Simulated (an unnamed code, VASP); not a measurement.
**One calculation of Al, two programs**

INCAR

```
PREC     = Accurate       # precision mode
ENCUT    = 520            # plane-wave cutoff, eV
EDIFF    = 1E-7           # SCF threshold, eV
ISMEAR   = 0              # smearing method
SIGMA    = 0.15           # smearing width, eV
LREAL    = F              # projectors in reciprocal space
LASPH    = T              # aspherical terms in the spheres
NELM     = 60             # most SCF steps
ALGO     = Fast           # electronic algorithm
ISIF     = 2              # what is computed and relaxed
LWAVE    = F              # write WAVECAR
LCHARG   = F              # write CHGCAR
GGA      = PE             # functional
NBANDS   = 8              # bands
```

File KPOINTS:

```
regular mesh
0
Gamma
  26 26 26
```

POSCAR

```
Al
1.0
   -1.6781668550      1.5568535884      1.6175102217
    1.6781668550     -1.5568535884      1.6175102217
    1.6781668550      1.5568535884     -1.6175102217
Al
1
Direct
    0.0000000000      0.0000000000      0.0000000000
```

Input for the unnamed code:

```yaml
crystal:
  lattice:
    - [-1.678166855, 1.5568535884, 1.6175102217]
    - [1.678166855, -1.5568535884, 1.6175102217]
    - [1.678166855, 1.5568535884, -1.6175102217]
  atoms:
    - { symbol: Al, position: [0.0, 0.0, 0.0] }
basis:
  ecutwfc: 420
kpoints:
  mp_grid: { grid: [26, 26, 26] }
hamiltonian:
  xc: pbe
scf:
  occupations: { method: gaussian, width: 0.15 }
output:
  forces: true
  stress: true
  eigenvalues: true
```

Change from the starting cell: strain +0.0375 x Voigt [1, -1, 0, 0, 0, 0], atoms carried along.

Alike in both runs: task single point; functional PBE; k mesh 26 × 26 × 26; occupations gaussian, width 0.15 eV; no spin polarisation.

```csv
,VASP,unnamed code
version,VASP 6.6.1,unnamed code
potentials or method,"VASP PAW PBE potentials, release 64 (Al)","scalar-relativistic, plane waves, PAW"
plane-wave cutoff (eV),520,420
valence electrons in the cell,3,3
```

|  | VASP | unnamed code | unnamed code less VASP |
| --- | --- | --- | --- |
| gap on the k mesh at the Fermi level (eV) | none | none | - |
| pressure (GPa) | 0.0 | 0.0 | +0.02 |
| traceless stress, the component that is largest in VASP (GPa) | 1.38 | 1.38 | -0.002 |

A gap of «none» marks a metal or a gap that the smearing closes.

Time and hardware:

|  | unnamed code | VASP |
| --- | --- | --- |
| wall time | 16 s | not given |
| run on | 1 thread | 1 core |
| processor | Intel Xeon Platinum 8259CL (Skylake/Cascade Lake) | AMD EPYC 7R43 (Zen 3) |
| launch command | `dft run input.yaml --threads 1 --pin off --max-ram 2560MiB --backend cpu --events-out ev --progress --plain --runs-dir out` | `mpirun -np 1 vasp_std > vasp.out` |

Each time is that of a single run on a host shared with other jobs, which can slow it. A time includes anything else that the run computed. The unnamed code was a development build.
